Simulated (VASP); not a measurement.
# Ta (Im-3m) in VASP: a series of runs

Ta is run at these levels: pbesol exchange, pbe correlation, RPBE; tasks: elastic constants, equation of state.

Program: VASP 6.6.1. These are calculated values, not measurements. Logs are shortened: lines on timing, memory, paths and dates and some standing lists are left out, and cuts for length are marked.

## 1. The cell of the first run

The structure is cubic, space group Im-3m (No. 229). The conventional cell has a = 3.303 Å, b = 3.303 Å, c = 3.303 Å, α = 90.00°, β = 90.00°, γ = 90.00°. Within 3.8 Å of Ta (site symmetry m-3m) lie 14 Ta at 2.86 to 3.30 Å.

## 2. Elastic constants, pbesol exchange, pbe correlation, collinear spin

INCAR reads:

```
SYSTEM = Ta
ALGO     = Normal         ! electronic algorithm
EDIFF    = 1E-8           ! SCF threshold, eV
ENCUT    = 500            ! plane-wave cutoff, eV
GGA      = LIBXC          ! functional
GGA_COMPAT= .False.      
IBRION   = 6              ! ionic algorithm
ISIF     = 3              ! what is computed and relaxed
ISMEAR   = -1             ! smearing method
ISPIN    = 2              ! spin polarisation
LASPH    = .True.         ! aspherical terms in the spheres
LCHARG   = .False.        ! write CHGCAR
LIBXC1   = GGA_X_PBE_SOL
LIBXC2   = GGA_C_PBE    
LMAXMIX  = 4              ! l up to which the mixer works
LORBIT   = 11             ! projections on sites
LREAL    = .False.        ! projectors in reciprocal space
LWAVE    = .False.        ! write WAVECAR
MAGMOM   = 0.5            ! initial moments
NELM     = 200            ! most SCF steps
NFREE    = 2            
NSW      = 1              ! ionic steps
POTIM    = 0.015          ! step
PREC     = Accurate       ! precision mode
SIGMA    = 0.05           ! smearing width, eV
```

KPOINTS reads:

```
k-points
0
Gamma
  8 8 8
  0 0 0
```

POSCAR reads:

```
Ta
1.0
   -1.6512800000      1.6512800000      1.6512800000
    1.6512800000     -1.6512800000      1.6512800000
    1.6512800000      1.6512800000     -1.6512800000
Ta
1
Direct
    0.0000000000      0.0000000000      0.0000000000
```

Potentials or basis: VASP PAW PBE potentials, release 64 (Ta_pv).

Launch:

```sh
cat potpaw_PBE.64/Ta_pv/POTCAR > POTCAR
mpirun -np 1 vasp_std > vasp.out
```

OUTCAR:

```text
SYSTEM = Ta
   EDIFF = 1E-8
   ENCUT = 500
   GGA = LIBXC
   IBRION = 6
   ISIF = 3
   ISMEAR = -1
   ISPIN = 2
   LASPH = .True.
   LORBIT = 11
   LREAL = .False.
   NELM = 200
   NFREE = 2
   NSW = 1
   POTIM = 0.015
   PREC = Accurate

 ion  position               nearest neighbor table
   1  0.000  0.000  0.000-

  LATTYP: Found a body centered cubic cell.
 ALAT       =     3.3025600000

  Lattice vectors:

 A1 = (  -1.6512800000,   1.6512800000,   1.6512800000)
 A2 = (   1.6512800000,  -1.6512800000,   1.6512800000)
 A3 = (   1.6512800000,   1.6512800000,  -1.6512800000)

Analysis of symmetry for initial positions (statically):
=====================================================================
 Subroutine PRICEL returns:
 Original cell was already a primitive cell.

 Routine SETGRP: Setting up the symmetry group for a
 body centered cubic supercell.

 Subroutine GETGRP returns: Found 48 space group operations
 (whereof 48 operations were pure point group operations)
 out of a pool of 48 trial point group operations.

The static configuration has the point symmetry O_h .

Analysis of symmetry for dynamics (positions and initial velocities):
=====================================================================
 Subroutine PRICEL returns:
 Original cell was already a primitive cell.

 Routine SETGRP: Setting up the symmetry group for a
 body centered cubic supercell.

 Subroutine GETGRP returns: Found 48 space group operations
 (whereof 48 operations were pure point group operations)
 out of a pool of 48 trial point group operations.

The dynamic configuration has the point symmetry O_h .

Analysis of structural, dynamic, and magnetic symmetry:
=====================================================================
 Subroutine PRICEL returns:
 Original cell was already a primitive cell.

 Routine SETGRP: Setting up the symmetry group for a
 body centered cubic supercell.

 Subroutine GETGRP returns: Found 48 space group operations
 (whereof 48 operations were pure point group operations)
 out of a pool of 48 trial point group operations.

[... 358 lines left out ...]
      2     -27.6126      1.00000
      3     -27.6126      1.00000
      4      -2.6266      1.00000
      5       6.1175      0.00000
      6       6.1175      0.00000
      7       6.1175      0.00000
      8       9.3862      0.00000
      9       9.3862      0.00000
[... 265 lines left out ...]
 k-point    24 :      -0.3750    0.3750    0.2500
  band No.  band energies     occupation
      1     -28.4975      1.00000
      2     -28.1623      1.00000
      3     -28.0542      1.00000
      4       2.4945      1.00000
      5       3.3556      1.00000
      6       6.6409      0.00000
      7       7.3212      0.00000
      8      10.8381      0.00000
      9      10.8828      0.00000

 [... further k-points ...]

 spin component 2

 k-point     1 :       0.0000    0.0000    0.0000
  band No.  band energies     occupation
      1     -27.6126      1.00000
      2     -27.6126      1.00000
      3     -27.6126      1.00000
      4      -2.6266      1.00000
      5       6.1175      0.00000
      6       6.1175      0.00000
      7       6.1175      0.00000
      8       9.3862      0.00000
      9       9.3862      0.00000
[... 304 lines left out ...]
  FREE ENERGIE OF THE ION-ELECTRON SYSTEM (eV)
  ---------------------------------------------------
  free  energy   TOTEN  =       -12.8506928875 eV

  energy  without entropy=      -12.8430916474  energy(sigma->0) =      -12.84689227

 INTERNAL STRAIN TENSORS FROM STRAINED CELLS
 ============================================

 INTERNAL STRAIN TENSOR FOR ION    1 for displacements in x,y,z  (eV/Angst):
          X           Y           Z          XY          YZ          ZX
  --------------------------------------------------------------------------------
  x     0.00000    -0.00000     0.00000    -0.00000     0.00000     0.00000
  y    -0.00000    -0.00000    -0.00000     0.00000     0.00000    -0.00000
  z     0.00000     0.00000    -0.00000     0.00000     0.00000    -0.00000

 INTERNAL STRAIN TENSORS FROM DISPLACED ATOMS
 ============================================

 INTERNAL STRAIN TENSOR FOR ION    1 for displacements in x,y,z  (eV/Angst):
          X           Y           Z          XY          YZ          ZX
  --------------------------------------------------------------------------------
  x     0.00000     0.00000     0.00000     0.00000     0.00000     0.00000
  y     0.00000     0.00000     0.00000     0.00000     0.00000     0.00000
  z     0.00000     0.00000     0.00000     0.00000     0.00000     0.00000

 Eigenvectors and eigenvalues of the dynamical matrix
 ----------------------------------------------------

   1 f  =    0.000000 THz     0.000000 2PiTHz    0.000000 cm-1     0.000000 meV
             X         Y         Z           dx          dy          dz
      0.000000  0.000000  0.000000     0.687237   -0.726433    0.000000

   2 f  =    0.000000 THz     0.000000 2PiTHz    0.000000 cm-1     0.000000 meV
             X         Y         Z           dx          dy          dz
      0.000000  0.000000  0.000000    -0.726433   -0.687237    0.000000

   3 f  =    0.000000 THz     0.000000 2PiTHz    0.000000 cm-1     0.000000 meV
             X         Y         Z           dx          dy          dz
      0.000000  0.000000  0.000000     0.000000    0.000000    1.000000

--------------------------------------------------------------------------------------------------------

 ELASTIC MODULI CONTR FROM IONIC RELAXATION (kBar)
 Direction    XX          YY          ZZ          XY          YZ          ZX
 --------------------------------------------------------------------------------
 XX           0.0000      0.0000      0.0000      0.0000      0.0000      0.0000
 YY           0.0000      0.0000      0.0000      0.0000      0.0000      0.0000
 ZZ           0.0000      0.0000      0.0000      0.0000      0.0000      0.0000
 XY           0.0000      0.0000      0.0000      0.0000      0.0000      0.0000
 YZ           0.0000      0.0000      0.0000      0.0000      0.0000      0.0000
 ZX           0.0000      0.0000      0.0000      0.0000      0.0000      0.0000
 --------------------------------------------------------------------------------

 TOTAL ELASTIC MODULI (kBar)
 Direction    XX          YY          ZZ          XY          YZ          ZX
 --------------------------------------------------------------------------------
 XX        2774.4509   1597.9775   1597.9775     -0.0000     -0.0000     -0.0000
 YY        1597.9775   2774.4509   1597.9775     -0.0000     -0.0000     -0.0000
 ZZ        1597.9775   1597.9775   2774.4509     -0.0000      0.0000      0.0000
 XY          -0.0000     -0.0000     -0.0000   1077.3561      0.0000      0.0000
 YZ          -0.0000     -0.0000      0.0000      0.0000   1077.3561      0.0000
 ZX          -0.0000     -0.0000      0.0000      0.0000      0.0000   1077.3561
 --------------------------------------------------------------------------------

 total charge

# of ion       s       p       d       tot
------------------------------------------
    1        0.369   6.159   2.403   8.931

 magnetization (x)

# of ion       s       p       d       tot
------------------------------------------
    1       -0.000  -0.000  -0.000  -0.000
```

OSZICAR:

```text
N       E                     dE             d eps       ncg     rms          rms(c)
DAV:   1     0.447764409895E+02    0.44776E+02   -0.64636E+03  1044   0.114E+03
DAV:   2    -0.126905113415E+02   -0.57467E+02   -0.56684E+02  1245   0.243E+02
DAV:   3    -0.133516438560E+02   -0.66113E+00   -0.64886E+00  1165   0.274E+01
DAV:   4    -0.133575452404E+02   -0.59014E-02   -0.58654E-02  1221   0.197E+00
[... 167 lines left out ...]
DAV:   4    -0.128506917555E+02    0.48946E-05   -0.12280E-04  1118   0.125E-01    0.495E-03
DAV:   5    -0.128506926478E+02   -0.89234E-06   -0.26146E-06  1156   0.194E-02    0.125E-03
DAV:   6    -0.128506928096E+02   -0.16173E-06   -0.88518E-08  1094   0.354E-03    0.341E-04
DAV:   7    -0.128506928894E+02   -0.79790E-07   -0.60238E-09   696   0.938E-04    0.254E-05
DAV:   8    -0.128506928875E+02    0.18301E-08   -0.44135E-10   536   0.275E-04
  15 F= -.12850693E+02 E0= -.12846892E+02  d E =-.760124E-02  mag=    -0.0000
```

stdout:

```text
POSCAR found type information on POSCAR Ta
 POSCAR found :  1 types and       1 ions
 scaLAPACK will be used
 -----------------------------------------------------------------------------
|                                                                             |
|                                                                             |
|     You enforced a specific xc type in the INCAR file but a different       |
|     I HOPE YOU KNOW WHAT YOU ARE DOING!                                     |
|                                                                             |
 -----------------------------------------------------------------------------

 LDA part: xc-table for (None,None), standard interpolation
 POSCAR, INCAR and KPOINTS ok, starting setup
 FFT: planning ... GRIDC
 FFT: planning ... GRID_SOFT
 FFT: planning ... GRID
 WAVECAR not read
 entering main loop
 Found     1 degrees of freedom:
 Adding 6 more for cell shape distortion
 Finite differences POTIM= 0.01500 DOF=   7
 bond charge predicted
 Finite differences progress:
 bond charge predicted
 Finite differences progress:
 bond charge predicted
 Finite differences progress:
 bond charge predicted
 Finite differences progress:
 bond charge predicted
 Finite differences progress:
 bond charge predicted
 Finite differences progress:
 bond charge predicted
 Finite differences progress:
 bond charge predicted
 Finite differences progress:
 bond charge predicted
 Finite differences progress:
 bond charge predicted
 Finite differences progress:
 bond charge predicted
 Finite differences progress:
 bond charge predicted
 Finite differences progress:
 bond charge predicted
 Finite differences progress:
 bond charge predicted
 Finite differences progress:
```

Run time: 3.9 min. Hardware: 1 thread of Intel Xeon Platinum 8375C at 2.90GHz (Ice Lake), shared host; peak memory 0.22 GiB.

Results:

```yaml
Net_moment: 0.00 μB per cell
Valence_electrons_inside_the_program's_atomic_spheres: Ta 8.93
Elastic_constants_C11_C12_C44: 271, 153, 108 GPa
Voigt_bulk_modulus: 193 GPa
```

Elastic tensor in Voigt notation (GPa, in the Cartesian axes of the cell as first typed):
```
271 153 153   0   0   0
153 271 153   0   0   0
153 153 271   0   0   0
  0   0   0 108   0   0
  0   0   0   0 108   0
  0   0   0   0   0 108
```

Clamped-ion elastic tensor (GPa):
```
271 153 153   0   0   0
153 271 153   0   0   0
153 153 271   0   0   0
  0   0   0 108   0   0
  0   0   0   0 108   0
  0   0   0   0   0 108
```

Pressure term: the cell is under a tension of 6.5 GPa (a pressure of −6.5 GPa), the mean of the first three numbers on OUTCAR's first "in kB" line. By convention, VASP's IBRION = 6 tables give the curvature of the energy in logarithmic strain, while the moduli and stability follow from the slopes of stress against strain. In a stressed cell the two differ by the pressure in the nine constants of the upper-left block (C11, C12, …, C33). So 6.5 GPa was taken from those nine, and the others, such as C44, are unchanged. That makes C11 271 GPa in place of 277, and the Voigt bulk modulus 193 GPa in place of 199. The table in the OUTCAR excerpt is as VASP printed it.

Caveat: the cell is under stress, which shifts elastic constants; the PAW data sets were made with another functional, which shifts forces and pressure a little; spin-orbit coupling is left out, which moves the levels of the heavy elements.

## 3. Equation of state, RPBE

POSCAR.step1 reads:

```
Ta
1.0
   -1.6001763655      1.6001763655      1.6001763655
    1.6001763655     -1.6001763655      1.6001763655
    1.6001763655      1.6001763655     -1.6001763655
Ta
1
Direct
    0.0000000000      0.0000000000      0.0000000000
```

POSCAR.step2 reads:

```
Ta
1.0
   -1.6175709496      1.6175709496      1.6175709496
    1.6175709496     -1.6175709496      1.6175709496
    1.6175709496      1.6175709496     -1.6175709496
Ta
1
Direct
    0.0000000000      0.0000000000      0.0000000000
```

POSCAR.step3 reads:

```
Ta
1.0
   -1.6345992636      1.6345992636      1.6345992636
    1.6345992636     -1.6345992636      1.6345992636
    1.6345992636      1.6345992636     -1.6345992636
Ta
1
Direct
    0.0000000000      0.0000000000      0.0000000000
```

POSCAR.step4 reads:

```
Ta
1.0
   -1.6512800000      1.6512800000      1.6512800000
    1.6512800000     -1.6512800000      1.6512800000
    1.6512800000      1.6512800000     -1.6512800000
Ta
1
Direct
    0.0000000000      0.0000000000      0.0000000000
```

POSCAR.step5 reads:

```
Ta
1.0
   -1.6676303703      1.6676303703      1.6676303703
    1.6676303703     -1.6676303703      1.6676303703
    1.6676303703      1.6676303703     -1.6676303703
Ta
1
Direct
    0.0000000000      0.0000000000      0.0000000000
```

POSCAR.step6 reads:

```
Ta
1.0
   -1.6836662614      1.6836662614      1.6836662614
    1.6836662614     -1.6836662614      1.6836662614
    1.6836662614      1.6836662614     -1.6836662614
Ta
1
Direct
    0.0000000000      0.0000000000      0.0000000000
```

POSCAR.step7 reads:

```
Ta
1.0
   -1.6994023722      1.6994023722      1.6994023722
    1.6994023722     -1.6994023722      1.6994023722
    1.6994023722      1.6994023722     -1.6994023722
Ta
1
Direct
    0.0000000000      0.0000000000      0.0000000000
```

INCAR reads:

```
GGA = RP ; ISMEAR = 1
SIGMA = 0.1 ; LWAVE = F
LCHARG = F ; ISIF = 2
NSW = 0 ; ENCUT = 460
PREC = Accurate ; LASPH = T
LREAL = F ; ALGO = Normal
EDIFF = 1E-7 ; NELM = 120
GGA_COMPAT = F
```

KPOINTS reads:

```
k-points
0
Gamma
  14 14 14
```

Potentials or basis: VASP PAW PBE potentials, release 64 (Ta_sv_GW).

Launch:

```sh
cat potpaw_PBE.64/Ta_sv_GW/POTCAR > POTCAR
cp POSCAR.step1 POSCAR
mpirun -np 1 vasp_std > vasp.out
cp POSCAR.step2 POSCAR
mpirun -np 1 vasp_std > vasp.out
cp POSCAR.step3 POSCAR
mpirun -np 1 vasp_std > vasp.out
cp POSCAR.step4 POSCAR
mpirun -np 1 vasp_std > vasp.out
cp POSCAR.step5 POSCAR
mpirun -np 1 vasp_std > vasp.out
cp POSCAR.step6 POSCAR
mpirun -np 1 vasp_std > vasp.out
cp POSCAR.step7 POSCAR
mpirun -np 1 vasp_std > vasp.out
```

Run time: 2.6 min. Hardware: 1 thread of Intel Xeon Platinum 8259CL at 2.50GHz (Skylake/Cascade Lake), shared host; peak memory 0.16 GiB.

The run converged. Its results:

| Quantity | Value |
| --- | --- |
| Equilibrium volume | 18.57 Å³/atom |
| Bulk modulus | 198 GPa |
| Pressure derivative of the bulk modulus | 3.5 |

Energy against volume, from the lowest point:
```
volume (Å³/atom)  energy (meV/atom)
          16.389             190.01
          16.930             102.46
          17.470              43.79
          18.010              10.70
          18.551               0.00
          19.091               8.90
          19.631              34.64
```

Caveat: the PAW data sets were made with another functional, which shifts forces and pressure a little; spin-orbit coupling is left out, which moves the levels of the heavy elements. Zero-point motion and thermal expansion aren't in these numbers.
